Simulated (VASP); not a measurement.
Here is a VASP 6.6.1 calculation.

INCAR

```
SYSTEM = NaW
PREC = Accurate
ENCUT = 600
EDIFF = 1E-6
ISMEAR = 0
SIGMA = 0.1
LREAL = .False.
LASPH = .True.
NELM = 100
ALGO = Normal
ISIF = 3
LWAVE = .False.
LCHARG = .False.
GGA = PE
IBRION = 2
NSW = 90
EDIFFG = -0.04
```

File KPOINTS:

```
regular mesh
0
Gamma
  4 4 4
  0 0 0
```

POSCAR

```
NaW
1.0
    4.1863777100      0.0000000000      0.0000000000
    0.0000000000      4.1863777100      0.0000000000
    0.0000000000      0.0000000000      4.3980454400
Na W
1 1
Direct
    0.5000000000      0.5000000000      0.1495822000
    0.5000000000      0.5000000000      0.5455780200
```

Potentials or basis: VASP PAW PBE potentials, release 64 (Na_pv, W_sv).

Run with:

```console
$ cat potpaw_PBE.64/Na_pv/POTCAR potpaw_PBE.64/W_sv/POTCAR > POTCAR
$ mpirun -np 1 vasp_std > vasp.out
```

**Question.** Estimate the relaxed cell.

**Answer.** a = 2.674 Å, b = 2.674 Å, c = 5.986 Å, α = 90.00°, β = 90.00°, γ = 90.00°.

**Question.** Estimate the space group after relaxing (to 0.1 Å).

**Answer.** P4/mmm (No. 123).

**Question.** Estimate the relaxed volume.

**Answer.** 21.39 Å³/atom.

**Question.** Predict the band gap on the k mesh.

**Answer.** Zero (an odd number of electrons rules out a gap without spin polarisation).

Final structure:
```
Na W
1.0
     2.67352    0.00000    0.00000
     0.00000    2.67352    0.00000
     0.00000    0.00000    5.98603
Na W
1 1
Direct
  0.50000 0.50000 0.09757
  0.50000 0.50000 0.59759
```

Caveat: the k points lie up to 0.59 Å⁻¹ apart in the final cell, too coarse for converged energies and pressures of a metal; the volume moved by over 15 % at a fixed basis, so the end points are rough; spin-orbit coupling is left out, which moves the levels of the heavy elements.

The PBE cell relaxation behind this (2 atoms in its input) took 3.7 min on one MPI rank of Intel Xeon 6975P-C (Granite Rapids). The host was shared, so the time is rough.
